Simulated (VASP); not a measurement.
Wanted: the native input for a VASP 6.6.1 run.

```
Task                   : single point
Functional             : PBE
Dispersion             : D3(BJ)
Potentials or basis    : VASP PAW PBE potentials, release 64 (Pt, S, C)
Cutoff                 : 520 eV
k mesh                 : 9 × 9 × 1
Occupations            : gaussian, width 0.05 eV
Spin                   : collinear spin
Starting moments       : [0.0, 0.0, 0.0, 2.0] μB
Dipole correction      : yes
Further INCAR settings : ALGO = Normal; EDIFF = 1e-06; NBANDS = 25; NELMDL = -8
```

The structure of PtCS2 lies in POSCAR:

```
PtCS2
1.0
    3.5413052833      0.0000000000      0.0000000000
   -1.7706526417      3.0668603379      0.0000000000
    0.0000000000      0.0000000000     19.4838778560
Pt S C
1 2 1
Direct
    0.0000000000      0.0000000000      0.2690398168
    0.3333333333      0.6666666667      0.3327816928
    0.6666666667      0.3333333333      0.2052979407
    1.2222222222     -0.2222222222      0.5160101049
```

One way to write it, as run:

INCAR

```
PREC = Accurate
ENCUT = 520
EDIFF = 1E-6
ISMEAR = 0
SIGMA = 0.05
LREAL = False
LASPH = True
NELM = 200
ALGO = Normal
ISIF = 2
LWAVE = False
LCHARG = True
ISPIN = 2
MAGMOM = 0 0 0 2
LORBIT = 11
LMAXMIX = 4
LDIPOL = True
IDIPOL = 3
DIPOL = 0.5 0.5 0.331
GGA = PE
IVDW = 12
LELF = True
LVHAR = True
LVACPOTAV = True
NBANDS = 25
GGA_COMPAT = False
NELMDL = -8
```

KPOINTS

```
regular mesh
0
Gamma
  9 9 1
```

Potentials or basis: VASP PAW PBE potentials, release 64 (Pt, S, C).

Launch:

```sh
$ cat potpaw_PBE.64/Pt/POTCAR potpaw_PBE.64/S/POTCAR potpaw_PBE.64/C/POTCAR > POTCAR
$ mpirun -np 1 vasp_std > vasp.out
```

It gave:

| Item | Value |
| --- | --- |
| Largest force | 0.065 eV/Å |
| Band gap on the k mesh | zero (filled and empty bands overlap) |
| Net moment | 2.00 μB per cell |
| Site moments | Pt +0.01; S +0.00; C +0.96 μB |
| Valence electrons inside the program's atomic spheres | Pt 9.44; S 3.64; C 1.98 |
| Dispersion energy per atom | -0.234 eV |

Caveat: spin-orbit coupling is left out, which moves the levels of the heavy elements.

Wall time 11 min on 1 thread of Intel Xeon 8259CL, on a shared host, peak memory 0.57 GiB.
